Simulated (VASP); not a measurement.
Here is a VASP 6.6.1 calculation.

INCAR

```
SYSTEM = TiBH
PREC = Accurate
ENCUT = 600
EDIFF = 1E-6
ISMEAR = 0
SIGMA = 0.1
LREAL = .False.
LASPH = .True.
NELM = 60
ALGO = Fast
ISIF = 3
LWAVE = .False.
LCHARG = .False.
GGA = PE
IBRION = 2
NSW = 90
EDIFFG = -0.04
```

Contents of KPOINTS:

```
Automatic mesh
0
Gamma
  6 6 4
  0 0 0
```

The input POSCAR:

```
TiBH
1.0
    3.4026812800      0.0000000000      0.0000000000
   -1.7013406400      2.9468084300      0.0000000000
    0.0000000000      0.0000000000      4.9359889800
Ti B H
2 2 2
Direct
    0.0000000000      0.0000000000      0.7422958700
    0.0000000000      0.0000000000      0.2577041300
    0.3333333300      0.6666666700      0.0000000000
    0.6666666700      0.3333333300      0.0000000000
    0.3333333300      0.6666666700      0.5000000000
    0.6666666700      0.3333333300      0.5000000000
```

Potentials or basis: VASP PAW PBE potentials, release 64 (Ti_sv, B, H).

Command:

```console
$ cat potpaw_PBE.64/Ti_sv/POTCAR potpaw_PBE.64/B/POTCAR potpaw_PBE.64/H/POTCAR > POTCAR
$ mpirun -np 1 vasp_std > vasp.out
```

Estimate the relaxed cell.

a = 3.053 Å, b = 3.053 Å, c = 5.827 Å, α = 90.00°, β = 90.00°, γ = 120.00°.

Estimate the band gap on the k mesh.

zero (bands 16 and 17 overlap by 0.21 eV).

Predict the relaxed volume.

7.84 Å³/atom.

Estimate the space group after relaxing (to 0.1 Å).

P6/mmm (No. 191).

Stress tensor (GPa, compression positive):
```
-0.55  0.00  0.00
 0.00 -0.55  0.00
 0.00  0.00 -0.12
```

Caveat: a cell axis changed by over 15 % at a fixed basis, so the end point is rough.

Timing: the PBE cell relaxation behind this (6 atoms in its input) took 17 min of wall time on one MPI rank of virtual AMD Turin. The host was shared, so the time is rough.
